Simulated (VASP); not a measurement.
# Nb (C2/c) in VASP: notebook

Runs on Nb. Level: r2SCAN. Tasks: single point.

All numbers are computed with VASP 6.6.1; they aren't measurements. Logs are shortened: lines on timing, memory, paths and dates and some standing lists are left out, and cuts for length are marked.

## Step 1: The cell of the first run

Symmetry: C2/c, No. 15, monoclinic system. Conventional cell: a = 2.743 Å, b = 9.891 Å, c = 3.029 Å, α = 90.00°, β = 116.65°, γ = 90.00°. Nb (site symmetry 2) has 14 Nb at 2.74 to 3.50 Å within 3.6 Å.

## Step 2: Single point, r2SCAN (18.36 Å³/atom)

POSCAR

```
Nb
1.0
   -3.4950126564      3.4989398900      1.3715102949
    3.4989398900     -3.4950126564      1.3715102949
    1.9124229824      1.9124229824     -1.3643175594
Nb
2
Direct
    0.0001219694      0.9998780306      1.0000000000
    0.7498780306      0.2501219694      0.5000000000
```

INCAR.step1

```
  PREC = Accurate
  ENCUT = 520
  ISMEAR = -1
  SIGMA = 0.1
  LREAL = False
  LASPH = True
  NELM = 60
  NBANDS = 20
  GGA = PE
  ALGO = Normal
  EDIFF = 1E-4
  LWAVE = True
  LCHARG = False
```

INCAR.step2

```
  PREC = Accurate
  ENCUT = 520
  EDIFF = 1E-7
  ISMEAR = -1
  SIGMA = 0.1
  LREAL = False
  LASPH = True
  NELM = 60
  ALGO = Normal
  ISIF = 2
  LWAVE = False
  LCHARG = False
  METAGGA = R2SCAN
  LMIXTAU = True
  NBANDS = 20
  ISTART = 1
```

KPOINTS

```
Automatic mesh
0
Gamma
  15 15 13
```

Potentials or basis: VASP PAW PBE potentials, release 64 (Nb_sv).

Command:

```bash
> cat potpaw_PBE.64/Nb_sv/POTCAR > POTCAR
> cp INCAR.step1 INCAR
> mpirun -np 1 vasp_std > vasp.out
> cp INCAR.step2 INCAR
> mpirun -np 1 vasp_std > vasp.out
```

OUTCAR:

```text
PREC = Accurate
   ENCUT = 520
   EDIFF = 1E-7
   ISMEAR = -1
   LREAL = False
   LASPH = True
   NELM = 60
   ISIF = 2
   METAGGA = R2SCAN
   ISTART = 1

 ion  position               nearest neighbor table
   1  0.000  1.000  0.000-   2 2.90   2 2.90   2 2.90   2 2.90
   2  0.750  0.250  0.500-   1 2.90   1 2.90   1 2.90   1 2.90

  LATTYP: Found a base centered monoclinic cell.
 ALAT       =     2.7430262125
 B/A-ratio  =     3.6058505386
 C/A-ratio  =     1.1043297538
 COS(beta)  =    -0.4485792357

  Lattice vectors:

 A1 = (  -3.4950126564,   3.4989398900,   1.3715102949)
 A2 = (   3.4989398900,  -3.4950126564,   1.3715102949)
 A3 = (   1.9124229824,   1.9124229824,  -1.3643175594)

Analysis of symmetry for initial positions (statically):
=====================================================================
 Subroutine PRICEL returns:
 Original cell was already a primitive cell.

 Routine SETGRP: Setting up the symmetry group for a
 base centered monoclinic supercell.

 Subroutine GETGRP returns: Found  4 space group operations
 (whereof  2 operations were pure point group operations)
 out of a pool of  4 trial point group operations.

The static configuration has the point symmetry C_2 .
 The point group associated with its full space group is C_2h.

Analysis of symmetry for dynamics (positions and initial velocities):
=====================================================================
 Subroutine PRICEL returns:
 Original cell was already a primitive cell.

 Routine SETGRP: Setting up the symmetry group for a
 base centered monoclinic supercell.

 Subroutine GETGRP returns: Found  4 space group operations
 (whereof  2 operations were pure point group operations)
 out of a pool of  4 trial point group operations.

The dynamic configuration has the point symmetry C_2 .
 The point group associated with its full space group is C_2h.

 Subroutine INISYM returns: Found  4 space group operations
 (whereof  2 operations are pure point group operations),
 and found     1 'primitive' translations

----------------------------------------------------------------------------------------

[... 82 lines left out ...]
 SYSTEM =  unknown system
   PREC   = accura    normal or accurate (medium, high low for compatibility)
   ISTART =      1    job   : 0-new  1-cont  2-samecut
   ICHARG =      0    charge: 1-file 2-atom 10-const
   ISPIN  =      1    spin polarized calculation?
   LNONCOLLINEAR =      F non collinear calculations
   LSORBIT =      F    spin-orbit coupling
   LASPH  =      T    aspherical Exc in radial PAW
   ENCUT  =  520.0 eV  38.22 Ry    6.18 a.u.   9.54  9.54  5.63*2*pi/ulx,y,z
   NELM   =     60;   NELMIN=  2; NELMDL=  0     # of ELM steps
   EDIFF  = 0.1E-06   stopping-criterion for ELM
   LREAL  =      F    real-space projection
   EDIFFG = 0.1E-05   stopping-criterion for IOM
   NSW    =      0    number of steps for IOM
   IBRION =     -1    ionic relax: 0-MD 1-quasi-New 2-CG
   NFREE  =      0    steps in history (QN), initial steepest desc. (CG)
   ISIF   =      2    stress and relaxation
   ISYM   =      2    0-nonsym 1-usesym 2-fastsym
   POTIM  = 0.5000    time-step for ionic-motion
   TEBEG  =    0.0;   TEEND  =   0.0 temperature during run
   PSTRESS=    0.0 pullay stress
   NELECT =      26.0000    total number of electrons
   NUPDOWN=      -1.0000    fix difference up-down
   EMIN   =  10.00;   EMAX   =-10.00  energy-range for DOS
   EFERMI =   0.00;   METHOD = LEGACY
   ISMEAR =    -1;   SIGMA  =   0.10  broadening in eV -4-tet -1-fermi 0-gaus
   EFERMI_NEDOS =   21; number of points for ismear=-14 and -15
   IALGO  =     38    algorithm
   IMIX   =      4    mixing-type and parameters
     AMIX     =   0.40;   BMIX     =  1.00
     AMIX_MAG =   1.60;   BMIX_MAG =  1.00
  volume/ion in A,a.u.               =      18.36       123.92
  Fermi-wavevector in a.u.,A,eV,Ry     =   1.459059  2.757222 28.964816  2.128854
  Thomas-Fermi vector in A             =   2.575671
   LORBIT       =      0    0 simple, 1 ext, 2 COOP (PROOUT), +10 PAW based schemes
   METAGGA = R2SCAN    functional components
   LHFCALC =     F    Hartree Fock is set to
   AEXX    =    0.0000 exact exchange contribution
   IVDW    =     0    specifies the selected vdW correction
   LEPSILON=     F    determine dielectric tensor
   LRPA    =     F    only Hartree local field effects (RPA)
 non-spin polarized calculation
  energy-cutoff  :      520.00
  volume of cell :       36.73
 maximum number of plane-waves:      1009
   NGX = 19   NGY = 19   NGZ = 11

 number of electron      26.0000001 magnetization

 Free energy of the ion-electron system (eV)
  ---------------------------------------------------
  ext. energy  EPLUGINS =         0.00000000
  ---------------------------------------------------
  free energy    TOTEN  =       -49.43634111 eV

  energy without entropy =      -49.36643735  energy(sigma->0) =      -49.40138923

 E-fermi :  11.0747     XC(G=0): -13.4931

 val. band max:       11.0742398470   @ k =  -0.1333   0.2000   0.4615
 cond. band min:      11.0762704831   @ k =  -0.1333  -0.1333   0.4615
 fundamental gap:      0.0020306361
 Fermi energy:        11.0746871081

 k-point     1 :       0.0000    0.0000    0.0000
  band No.  band energies     occupation
      1     -45.3234      2.00000
      2     -45.1101      2.00000
      3     -21.2841      2.00000
      4     -20.2089      2.00000
      5     -19.9653      2.00000
      6     -19.9653      2.00000
[... 541 lines left out ...]
     19      15.5921      0.00000
     20      19.9917      0.00000

 [... further k-points ...]

------------------------ aborting loop because EDIFF is reached ----------------------------------------

  FORCE on cell =-STRESS in cart. coord.  units (eV):
  Direction    XX          YY          ZZ          XY          YZ          ZX
  --------------------------------------------------------------------------------------
  -------------------------------------------------------------------------------------
  Total       -0.0484767     -0.0484767      0.0344071      0.0072517     -0.0274306     -0.0274307
  in kB       -2.1147760     -2.1147760      1.5009949      0.3163526     -1.1966503     -1.1966523
  external PRESSURE =      -0.9095190 kB  Pullay stress =       0.0000000 kB

 VOLUME and BASIS-vectors are now :
 -----------------------------------------------------------------------------
  energy-cutoff  :      520.00
  volume of cell :       36.73
      direct lattice vectors                 reciprocal lattice vectors
    -3.495012656  3.498939890  1.371510295     0.058415632  0.201396299  0.364189632
     3.498939890 -3.495012656  1.371510295     0.201396299  0.058415632  0.364189632
     1.912422982  1.912422982 -1.364317559     0.261181670  0.261181670 -0.000747877

 POSITION                                       TOTAL-FORCE (eV/Angst)
 -----------------------------------------------------------------------------------
      3.49809     -3.49416      1.37151         0.009569     -0.009569      0.000000
     -0.78946      2.70581      0.68935        -0.009569      0.009569     -0.000000
 -----------------------------------------------------------------------------------
    total drift:                                0.000000     -0.000000     -0.000000

  FREE ENERGIE OF THE ION-ELECTRON SYSTEM (eV)
  ---------------------------------------------------
  free  energy   TOTEN  =       -49.4363411147 eV

  energy  without entropy=      -49.3664373450  energy(sigma->0) =      -49.40138923
```

OSZICAR.step1:

```text
N       E                     dE             d eps       ncg     rms          rms(c)
DAV:   1     0.301521586419E+03    0.30152E+03   -0.14721E+04 31360   0.137E+03
DAV:   2    -0.631352845124E+00   -0.30215E+03   -0.29521E+03 34968   0.534E+02
DAV:   3    -0.201947466344E+02   -0.19563E+02   -0.18830E+02 59384   0.104E+02
DAV:   4    -0.209574772398E+02   -0.76273E+00   -0.75649E+00 41648   0.176E+01
DAV:   5    -0.210048872974E+02   -0.47410E-01   -0.47351E-01 53428   0.414E+00    0.982E+00
DAV:   6    -0.202477346061E+02    0.75715E+00   -0.14471E+00 43376   0.116E+01    0.342E+00
DAV:   7    -0.201644152032E+02    0.83319E-01   -0.57383E-01 55828   0.673E+00    0.149E+00
DAV:   8    -0.201771244785E+02   -0.12709E-01   -0.39093E-02 43272   0.203E+00    0.153E-01
DAV:   9    -0.201769521019E+02    0.17238E-03   -0.41494E-03 52524   0.585E-01    0.571E-02
DAV:  10    -0.201769435979E+02    0.85040E-05   -0.94321E-05 23748   0.124E-01
   1 F= -.20176944E+02 E0= -.20139341E+02  d E =-.752051E-01
```

Run time: 66 min. Hardware: 1 thread of Intel Xeon 8259CL, shared host; peak memory 0.56 GiB.

Results:

* Free energy: -49.4363 eV
* Pressure: -0.1 GPa
* Largest force: 0.014 eV/Å
* Band gap on the k mesh: zero (bands 13 and 14 overlap by 2.69 eV)

Forces on the atoms (eV/Å):
```
Nb   0.010 -0.010  0.000
Nb  -0.010  0.010  0.000
```

Caveat: the PAW data sets were made with another functional, which shifts forces and pressure a little.

## Step 3: Single point, r2SCAN (16.89 Å³/atom)

This run uses another cell than the first one, of 16.89 Å³/atom.

POSCAR

```
Nb
1.0
   -3.3992102571      3.4030298406      1.3339155879
    3.4030298406     -3.3992102571      1.3339155879
    1.8600012237      1.8600012237     -1.3269200137
Nb
2
Direct
    0.0001219694      0.9998780306      1.0000000000
    0.7498780306      0.2501219694      0.5000000000
```

INCAR.step1

```
SYSTEM = Nb
PREC     = Accurate       ! precision mode
ENCUT    = 520            ! plane-wave cutoff, eV
ISMEAR   = -1             ! smearing method
SIGMA    = 0.1            ! smearing width, eV
LREAL    = .FALSE.        ! projectors in reciprocal space
LASPH    = .TRUE.         ! aspherical terms in the spheres
NELM     = 60             ! most SCF steps
NBANDS   = 20             ! bands
GGA      = PE             ! functional
ALGO     = Normal         ! electronic algorithm
EDIFF    = 1E-4           ! SCF threshold, eV
LWAVE    = .TRUE.         ! write WAVECAR
LCHARG   = .FALSE.        ! write CHGCAR
```

INCAR.step2

```
SYSTEM = Nb
PREC     = Accurate       ! precision mode
ENCUT    = 520            ! plane-wave cutoff, eV
EDIFF    = 1E-7           ! SCF threshold, eV
ISMEAR   = -1             ! smearing method
SIGMA    = 0.1            ! smearing width, eV
LREAL    = .FALSE.        ! projectors in reciprocal space
LASPH    = .TRUE.         ! aspherical terms in the spheres
NELM     = 60             ! most SCF steps
ALGO     = Normal         ! electronic algorithm
ISIF     = 2              ! what is computed and relaxed
LWAVE    = .FALSE.        ! write WAVECAR
LCHARG   = .FALSE.        ! write CHGCAR
METAGGA  = R2SCAN         ! meta-GGA
LMIXTAU  = .TRUE.       
NBANDS   = 20             ! bands
ISTART   = 1
```

KPOINTS

```
regular mesh
0
G
  15 15 13
  0 0 0
```

Potentials or basis: VASP PAW PBE potentials, release 64 (Nb_sv).

Command:

```bash
> cat potpaw_PBE.64/Nb_sv/POTCAR > POTCAR
> cp INCAR.step1 INCAR
> mpirun -np 1 vasp_std > vasp.out
> cp INCAR.step2 INCAR
> mpirun -np 1 vasp_std > vasp.out
```

OUTCAR:

```text
SYSTEM = Nb
   PREC = Accurate
   ENCUT = 520
   EDIFF = 1E-7
   ISMEAR = -1
   LREAL = .FALSE.
   LASPH = .TRUE.
   NELM = 60
   ISIF = 2
   METAGGA = R2SCAN
   ISTART = 1

 ion  position               nearest neighbor table
   1  0.000  1.000  0.000-   2 2.82   2 2.82   2 2.82   2 2.82
   2  0.750  0.250  0.500-   1 2.82   1 2.82   1 2.82   1 2.82

  LATTYP: Found a base centered monoclinic cell.
 ALAT       =     2.6678366444
 B/A-ratio  =     3.6058505385
 C/A-ratio  =     1.1043297538
 COS(beta)  =    -0.4485792357

  Lattice vectors:

 A1 = (  -3.3992102571,   3.4030298406,   1.3339155879)
 A2 = (   3.4030298406,  -3.3992102571,   1.3339155879)
 A3 = (   1.8600012237,   1.8600012237,  -1.3269200137)

Analysis of symmetry for initial positions (statically):
=====================================================================
 Subroutine PRICEL returns:
 Original cell was already a primitive cell.

 Routine SETGRP: Setting up the symmetry group for a
 base centered monoclinic supercell.

[... 162 lines left out ...]
  ext. energy  EPLUGINS =         0.00000000
  ---------------------------------------------------
  free energy    TOTEN  =       -49.29441465 eV

  energy without entropy =      -49.23032837  energy(sigma->0) =      -49.26237151

 E-fermi :  12.3004     XC(G=0): -13.9815

 val. band max:       12.2985430479   @ k =  -0.4000  -0.4667   0.3077
 cond. band min:      12.3015470975   @ k =  -0.4667   0.4667   0.3077
 fundamental gap:      0.0030040496
 Fermi energy:        12.3004193287

 k-point     1 :       0.0000    0.0000    0.0000
  band No.  band energies     occupation
      1     -44.0474      2.00000
      2     -43.7506      2.00000
      3     -20.1964      2.00000
      4     -18.8059      2.00000
      5     -18.4946      2.00000
      6     -18.4928      2.00000
[... 541 lines left out ...]
     19      17.2330      0.00000
     20      22.0306      0.00000

 [... further k-points ...]

------------------------ aborting loop because EDIFF is reached ----------------------------------------

  FORCE on cell =-STRESS in cart. coord.  units (eV):
  Direction    XX          YY          ZZ          XY          YZ          ZX
  --------------------------------------------------------------------------------------
  -------------------------------------------------------------------------------------
  Total        3.3800365      3.3800365      3.6358254      0.0596427     -0.0250565     -0.0250566
  in kB      160.2747435    160.2747435    172.4037541      2.8281402     -1.1881321     -1.1881339
  external PRESSURE =     164.3177470 kB  Pullay stress =       0.0000000 kB

 VOLUME and BASIS-vectors are now :
 -----------------------------------------------------------------------------
  energy-cutoff  :      520.00
  volume of cell :       33.79
      direct lattice vectors                 reciprocal lattice vectors
    -3.399210257  3.403029841  1.333915588     0.060062002  0.207072397  0.374453851
     3.403029841 -3.399210257  1.333915588     0.207072397  0.060062002  0.374453851
     1.860001224  1.860001224 -1.326920014     0.268542742  0.268542742 -0.000768955

 POSITION                                       TOTAL-FORCE (eV/Angst)
 -----------------------------------------------------------------------------------
      3.40220     -3.39838      1.33392         0.011935     -0.011935      0.000000
     -0.76782      2.63164      0.67046        -0.011935      0.011935     -0.000000
 -----------------------------------------------------------------------------------
    total drift:                                0.000000     -0.000000     -0.000000

  FREE ENERGIE OF THE ION-ELECTRON SYSTEM (eV)
  ---------------------------------------------------
  free  energy   TOTEN  =       -49.2944146476 eV

  energy  without entropy=      -49.2303283697  energy(sigma->0) =      -49.26237151
```

OSZICAR.step1:

```text
N       E                     dE             d eps       ncg     rms          rms(c)
DAV:   1     0.308160766358E+03    0.30816E+03   -0.14781E+04 31368   0.138E+03
DAV:   2     0.379549248350E-01   -0.30812E+03   -0.30091E+03 34432   0.543E+02
DAV:   3    -0.198596952699E+02   -0.19898E+02   -0.19135E+02 59180   0.106E+02
DAV:   4    -0.206523683719E+02   -0.79267E+00   -0.78648E+00 42048   0.181E+01
DAV:   5    -0.206985385338E+02   -0.46170E-01   -0.46122E-01 52324   0.409E+00    0.111E+01
DAV:   6    -0.200669910429E+02    0.63155E+00   -0.12007E+00 44992   0.110E+01    0.405E+00
DAV:   7    -0.200031385938E+02    0.63852E-01   -0.53471E-01 56432   0.676E+00    0.149E+00
DAV:   8    -0.200183140332E+02   -0.15175E-01   -0.45761E-02 43200   0.222E+00    0.186E-01
DAV:   9    -0.200180728949E+02    0.24114E-03   -0.42575E-03 52044   0.555E-01    0.700E-02
DAV:  10    -0.200180614641E+02    0.11431E-04   -0.76832E-05 23168   0.111E-01
   1 F= -.20018061E+02 E0= -.19983848E+02  d E =-.684262E-01
```

Run time: 68 min. Hardware: 1 thread of Intel Xeon 8259CL, shared host; peak memory 0.53 GiB.

What came out:

```yaml
Free_energy: -49.2944 eV
Pressure: 16.4 GPa
Largest_force: 0.017 eV/Å
Band_gap_on_the_k_mesh: zero (bands 13 and 14 overlap by 3.22 eV)
```

Forces on the atoms (eV/Å):
```
Nb   0.012 -0.012  0.000
Nb  -0.012  0.012  0.000
```

Caveat: the cell stands under pressure; the PAW data sets were made with another functional, which shifts forces and pressure a little.
